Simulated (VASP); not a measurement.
# TiB2 (P6/mmm) in VASP: single point with PBEsol

Aim: the single point of TiB2 with PBEsol.

Program: VASP 6.6.1. These are calculated values, not measurements. Logs are shortened: lines on timing, memory, paths and dates and some standing lists are left out, and cuts for length are marked.

## (1) The cell of the first run

It takes space group P6/mmm (No. 191, hexagonal). The conventional cell has a = 3.017 Å, b = 3.017 Å, c = 3.184 Å, α = 90.00°, β = 90.00°, γ = 120.00°. Ti (site symmetry 6/mmm) has 12 B at 2.36 Å and 8 Ti at 3.02 to 3.18 Å within 3.2 Å. B (site symmetry -6m2) has 3 B at 1.74 Å and 6 Ti at 2.36 Å within 2.4 Å.

## (2) Single point, PBEsol

Input file INCAR:

```
ALGO = Normal
EDIFF = 1E-6
ENCUT = 500
GGA = PS
GGA_COMPAT = F
ISIF = 2
ISMEAR = 0
LASPH = T
LCHARG = T
LELF = T
LREAL = F
LVHAR = T
LWAVE = F
NBANDS = 16
NELM = 120
PREC = Accurate
SIGMA = 0.1
```

Input file KPOINTS:

```
k-points
0
Gamma
  24 24 20
```

Input file POSCAR:

```
TiB2
1.0
    3.0174023140      0.0000000029      0.0000000000
   -1.5087011595      2.6131470559      0.0000000000
    0.0000000000      0.0000000000      3.1843930487
Ti B
1 2
Direct
    0.0000000000      0.0000000000      0.0000000000
    0.3333333333      0.6666666667      0.5000000000
    0.6666666667      0.3333333333      0.5000000000
```

Potentials or basis: VASP PAW PBE potentials, release 64 (Ti_sv, B).

Run with:

```console
cat potpaw_PBE.64/Ti_sv/POTCAR potpaw_PBE.64/B/POTCAR > POTCAR
mpirun -np 1 vasp_std > vasp.out
```

OUTCAR:

```text
EDIFF = 1E-6
   ENCUT = 500
   GGA = PS
   ISIF = 2
   ISMEAR = 0
   LASPH = T
   LREAL = F
   NELM = 120
   PREC = Accurate

 ion  position               nearest neighbor table
   1  0.000  0.000  0.000-   2 2.36   3 2.36   2 2.36   3 2.36   2 2.36   2 2.36   3 2.36   3 2.36
                             3 2.36   3 2.36   2 2.36   2 2.36
   2  0.333  0.667  0.500-   3 1.74   3 1.74   3 1.74   1 2.36   1 2.36   1 2.36   1 2.36   1 2.36
                             1 2.36
   3  0.667  0.333  0.500-   2 1.74   2 1.74   2 1.74   1 2.36   1 2.36   1 2.36   1 2.36   1 2.36
                             1 2.36

  LATTYP: Found a hexagonal cell.
 ALAT       =     3.0174023140
 C/A-ratio  =     1.0553425488

  Lattice vectors:

 A1 = (   3.0174023140,   0.0000000029,   0.0000000000)
 A2 = (  -1.5087011595,   2.6131470559,   0.0000000000)
 A3 = (   0.0000000000,   0.0000000000,   3.1843930487)

Analysis of symmetry for initial positions (statically):
=====================================================================
 Subroutine PRICEL returns:
 Original cell was already a primitive cell.

 Routine SETGRP: Setting up the symmetry group for a
 hexagonal supercell.

 Subroutine GETGRP returns: Found 24 space group operations
 (whereof 24 operations were pure point group operations)
 out of a pool of 24 trial point group operations.

The static configuration has the point symmetry D_6h.

Analysis of symmetry for dynamics (positions and initial velocities):
=====================================================================
 Subroutine PRICEL returns:
 Original cell was already a primitive cell.

 Routine SETGRP: Setting up the symmetry group for a
 hexagonal supercell.

 Subroutine GETGRP returns: Found 24 space group operations
 (whereof 24 operations were pure point group operations)
 out of a pool of 24 trial point group operations.

The dynamic configuration has the point symmetry D_6h.

 Subroutine INISYM returns: Found 24 space group operations
 (whereof 24 operations are pure point group operations),
 and found     1 'primitive' translations

----------------------------------------------------------------------------------------

                                     Primitive cell

  volume of cell :      25.1087

  direct lattice vectors                    reciprocal lattice vectors
     3.017402314  0.000000003  0.000000000     0.331410894  0.191340169  0.000000000
    -1.508701159  2.613147056  0.000000000    -0.000000000  0.382680338  0.000000000
     0.000000000  0.000000000  3.184393049     0.000000000  0.000000000  0.314031586

  length of vectors
     3.017402314  3.017402314  3.184393049     0.382680338  0.382680338  0.314031586

  position of ions in fractional coordinates (direct lattice)
     0.000000000  0.000000000  0.000000000
     0.333333333  0.666666667  0.500000000
     0.666666667  0.333333333  0.500000000

  ion indices of the primitive-cell ions
   primitive index   ion index
                 1           1
                 2           2
                 3           3

----------------------------------------------------------------------------------------

 KPOINTS: k-points

Automatic generation of k-mesh.
 Grid dimensions read from file:
 generate k-points for:   24   24   20

 Generating k-lattice:

  Cartesian coordinates                     Fractional coordinates (reciprocal lattice)
     0.013808787  0.007972507  0.000000000     0.041666667  0.000000000  0.000000000
    -0.000000000  0.015945014  0.000000000     0.000000000  0.041666667  0.000000000
     0.000000000  0.000000000  0.015701579     0.000000000  0.000000000  0.050000000

  Length of vectors
     0.015945014  0.015945014  0.015701579

  Shift w.r.t. Gamma in fractional coordinates (k-lattice)
     0.000000000  0.000000000  0.000000000

 Subroutine IBZKPT returns following result:
 ===========================================

 Found    671 irreducible k-points:

 Following reciprocal coordinates:
            Coordinates               Weight
  0.000000  0.000000  0.000000      1.000000
  0.041667  0.000000  0.000000      6.000000
  0.083333  0.000000  0.000000      6.000000
  0.125000  0.000000  0.000000      6.000000
  0.166667  0.000000  0.000000      6.000000
  0.208333 -0.000000  0.000000      6.000000
[... 16 lines left out ...]
  0.416667  0.041667  0.000000     12.000000
  0.458333  0.041667  0.000000     12.000000
 [... further k-points ...]
   k-points           NKPTS =    671   k-points in BZ     NKDIM =    671   number of bands    NBANDS=     16
   number of dos      NEDOS =    301   number of ions     NIONS =      3
   total plane-waves  NPLWV =  13824
   dimension x,y,z NGX =    24 NGY =   24 NGZ =   24
   dimension x,y,z NGXF=    48 NGYF=   48 NGZF=   48
   ions per type =               1   2
   NGX,Y,Z   is equivalent  to a cutoff of  13.22, 13.22, 12.53 a.u.
   NGXF,Y,Z  is equivalent  to a cutoff of  26.45, 26.45, 25.06 a.u.
 SYSTEM =  unknown system
   PREC   = accura    normal or accurate (medium, high low for compatibility)
   ISTART =      0    job   : 0-new  1-cont  2-samecut
   ICHARG =      2    charge: 1-file 2-atom 10-const
   ISPIN  =      1    spin polarized calculation?
   LNONCOLLINEAR =      F non collinear calculations
   LSORBIT =      F    spin-orbit coupling
   LASPH  =      T    aspherical Exc in radial PAW
   ENCUT  =  500.0 eV  36.75 Ry    6.06 a.u.   5.50  5.50  5.81*2*pi/ulx,y,z
   NELM   =    120;   NELMIN=  2; NELMDL= -5     # of ELM steps
   EDIFF  = 0.1E-05   stopping-criterion for ELM
   LREAL  =      F    real-space projection
   EDIFFG = 0.1E-04   stopping-criterion for IOM
   NSW    =      0    number of steps for IOM
   IBRION =     -1    ionic relax: 0-MD 1-quasi-New 2-CG
   NFREE  =      0    steps in history (QN), initial steepest desc. (CG)
   ISIF   =      2    stress and relaxation
   ISYM   =      2    0-nonsym 1-usesym 2-fastsym
   POTIM  = 0.5000    time-step for ionic-motion
   TEBEG  =    0.0;   TEEND  =   0.0 temperature during run
   PSTRESS=    0.0 pullay stress
   NELECT =      18.0000    total number of electrons
   NUPDOWN=      -1.0000    fix difference up-down
   EMIN   =  10.00;   EMAX   =-10.00  energy-range for DOS
   EFERMI =   0.00;   METHOD = LEGACY
   ISMEAR =     0;   SIGMA  =   0.10  broadening in eV -4-tet -1-fermi 0-gaus
   EFERMI_NEDOS =   21; number of points for ismear=-14 and -15
   IALGO  =     38    algorithm
   IMIX   =      4    mixing-type and parameters
     AMIX     =   0.40;   BMIX     =  1.00
     AMIX_MAG =   1.60;   BMIX_MAG =  1.00
  volume/ion in A,a.u.               =       8.37        56.48
  Fermi-wavevector in a.u.,A,eV,Ry     =   1.465180  2.768789 29.208354  2.146753
  Thomas-Fermi vector in A             =   2.581068
   LORBIT       =      0    0 simple, 1 ext, 2 COOP (PROOUT), +10 PAW based schemes
   GGA     = PS    functional components
   LHFCALC =     F    Hartree Fock is set to
   AEXX    =    0.0000 exact exchange contribution
   IVDW    =     0    specifies the selected vdW correction
   LEPSILON=     F    determine dielectric tensor
   LRPA    =     F    only Hartree local field effects (RPA)
 non-spin polarized calculation
 Gauss-broadening in eV      SIGMA  =   0.10
  energy-cutoff  :      500.00
  volume of cell :       25.11
 maximum number of plane-waves:       660
 NGX is ok and might be reduce to    24

 number of electron      17.9999998 magnetization

 Free energy of the ion-electron system (eV)
  ---------------------------------------------------
  ext. energy  EPLUGINS =         0.00000000
  ---------------------------------------------------
  free energy    TOTEN  =       -25.79245487 eV

  energy without entropy =      -25.79049689  energy(sigma->0) =      -25.79147588

 E-fermi :  10.1745     XC(G=0): -12.9782

 val. band max:       10.1715011304   @ k =   0.2083   0.1667   0.1500
 cond. band min:      10.1791894868   @ k =   0.1250   0.1250   0.2500
 fundamental gap:      0.0076883564
 Fermi energy:        10.1745253824

 k-point     1 :       0.0000    0.0000    0.0000
  band No.  band energies     occupation
      1     -46.4876      2.00000
      2     -22.9463      2.00000
      3     -22.6247      2.00000
      4     -22.6247      2.00000
      5      -3.4300      2.00000
      6       7.4397      2.00000
[... 8 lines left out ...]
     15      15.9270      0.00000
     16      17.1479      0.00000

 k-point     2 :       0.0417    0.0000    0.0000
  band No.  band energies     occupation
      1     -46.4866      2.00000
      2     -22.9450      2.00000
      3     -22.6324      2.00000
      4     -22.6265      2.00000
      5      -3.3959      2.00000
      6       7.3419      2.00000
[... 8 lines left out ...]
     15      16.1746      0.00000
     16      17.2528      0.00000

 k-point     3 :       0.0833    0.0000    0.0000
  band No.  band energies     occupation
      1     -46.4836      2.00000
      2     -22.9413      2.00000
      3     -22.6548      2.00000
      4     -22.6315      2.00000
      5      -3.2943      2.00000
      6       7.0595      2.00000
[... 8 lines left out ...]
     15      16.7693      0.00000
     16      17.5733      0.00000

 k-point     4 :       0.1250    0.0000    0.0000
  band No.  band energies     occupation
      1     -46.4789      2.00000
      2     -22.9354      2.00000
      3     -22.6903      2.00000
      4     -22.6396      2.00000
      5      -3.1268      2.00000
      6       6.6258      2.00000
[... 8 lines left out ...]
     15      17.5449      0.00000
     16      18.1078      0.00000

 k-point     5 :       0.1667    0.0000    0.0000
  band No.  band energies     occupation
      1     -46.4728      2.00000
      2     -22.9277      2.00000
      3     -22.7362      2.00000
      4     -22.6500      2.00000
      5      -2.8958      2.00000
      6       6.0831      2.00000
[... 8 lines left out ...]
     15      18.4340      0.00000
     16      18.5375      0.00000

 k-point     6 :       0.2083   -0.0000    0.0000
  band No.  band energies     occupation
      1     -46.4657      2.00000
      2     -22.9187      2.00000
      3     -22.7894      2.00000
      4     -22.6621      2.00000
      5      -2.6046      2.00000
      6       5.4687      2.00000
[... 8 lines left out ...]
     15      18.0594      0.00000
     16      19.4068      0.00000
[... 267 lines left out ...]
 k-point    21 :       0.3333    0.0417    0.0000
  band No.  band energies     occupation
      1     -46.4395      2.00000
      2     -22.9763      2.00000
      3     -22.8859      2.00000
      4     -22.7098      2.00000
      5      -1.1440      2.00000
      6       3.1146      2.00000
[... 8 lines left out ...]
     15      17.8649      0.00000
     16      19.2483      0.00000

 k-point    22 :       0.3750    0.0417    0.0000
  band No.  band energies     occupation
      1     -46.4341      2.00000
      2     -23.0148      2.00000
      3     -22.8791      2.00000
      4     -22.7193      2.00000
      5      -0.6310      2.00000
      6       2.4389      2.00000
[... 8 lines left out ...]
     15      17.8865      0.00000
     16      19.0169      0.00000

 k-point    23 :       0.4167    0.0417    0.0000
  band No.  band energies     occupation
      1     -46.4302      2.00000
      2     -23.0419      2.00000
      3     -22.8742      2.00000
      4     -22.7260      2.00000
      5      -0.0811      2.00000
      6       1.7787      2.00000
[... 8 lines left out ...]
     15      17.8784      0.00000
     16      18.8195      0.00000

 k-point    24 :       0.4583    0.0417    0.0000
  band No.  band energies     occupation
      1     -46.4282      2.00000
      2     -23.0559      2.00000
      3     -22.8717      2.00000
      4     -22.7295      2.00000
      5       0.4934      2.00000
      6       1.1486      2.00000
[... 8 lines left out ...]
     15      17.8596      0.00000
     16      18.7090      0.00000

 [... further k-points ...]

------------------------ aborting loop because EDIFF is reached ----------------------------------------

  FORCE on cell =-STRESS in cart. coord.  units (eV):
  Direction    XX          YY          ZZ          XY          YZ          ZX
  --------------------------------------------------------------------------------------
  -------------------------------------------------------------------------------------
  Total        0.0725051      0.0725051      0.0650509      0.0000000      0.0000000      0.0000000
  in kB        4.6265277      4.6265277      4.1508814      0.0000000      0.0000000      0.0000000
  external PRESSURE =       4.4679789 kB  Pullay stress =       0.0000000 kB

 VOLUME and BASIS-vectors are now :
 -----------------------------------------------------------------------------
  energy-cutoff  :      500.00
  volume of cell :       25.11
      direct lattice vectors                 reciprocal lattice vectors
     3.017402314  0.000000003  0.000000000     0.331410894  0.191340169  0.000000000
    -1.508701159  2.613147056  0.000000000    -0.000000000  0.382680338  0.000000000
     0.000000000  0.000000000  3.184393049     0.000000000  0.000000000  0.314031586

 POSITION                                       TOTAL-FORCE (eV/Angst)
 -----------------------------------------------------------------------------------
      0.00000      0.00000      0.00000         0.000000     -0.000000     -0.000000
     -0.00000      1.74210      1.59220        -0.000000      0.000000      0.000000
      1.50870      0.87105      1.59220         0.000000     -0.000000     -0.000000
 -----------------------------------------------------------------------------------
    total drift:                               -0.000000      0.000000      0.000000

  FREE ENERGIE OF THE ION-ELECTRON SYSTEM (eV)
  ---------------------------------------------------
  free  energy   TOTEN  =       -25.7924548694 eV

  energy  without entropy=      -25.7904968876  energy(sigma->0) =      -25.79147588
```

It took 2.9 min on 1 thread of Intel Xeon 8481C, shared host; peak memory 0.35 GiB.

What came out:

```
Free energy            : -25.7925 eV
Pressure               : 0.4 GPa
Band gap on the k mesh : zero (bands 9 and 10 overlap by 0.72 eV)
```

Levels at points of the mesh, in eV from the Fermi level:
```
           k point  band 6  band 7  band 8  band 9  band 10  band 11  band 12  band 13
(0.00, 0.00, 0.00)   -2.73   -2.73   -2.23   -2.21     1.93     1.93     3.82     3.82
(0.50, 0.00, 0.00)   -9.26   -3.33   -3.25   -2.38     1.37     2.79     3.29     3.47
(0.00, 0.00, 0.50)   -7.72   -0.59   -0.59   -0.29    -0.29     0.41     0.41     1.78
(0.50, 0.00, 0.50)   -7.56   -4.78   -3.95   -3.18     2.60     2.99     4.69     4.76
```

Caveat: the PAW data sets were made with another functional, which shifts forces and pressure a little.
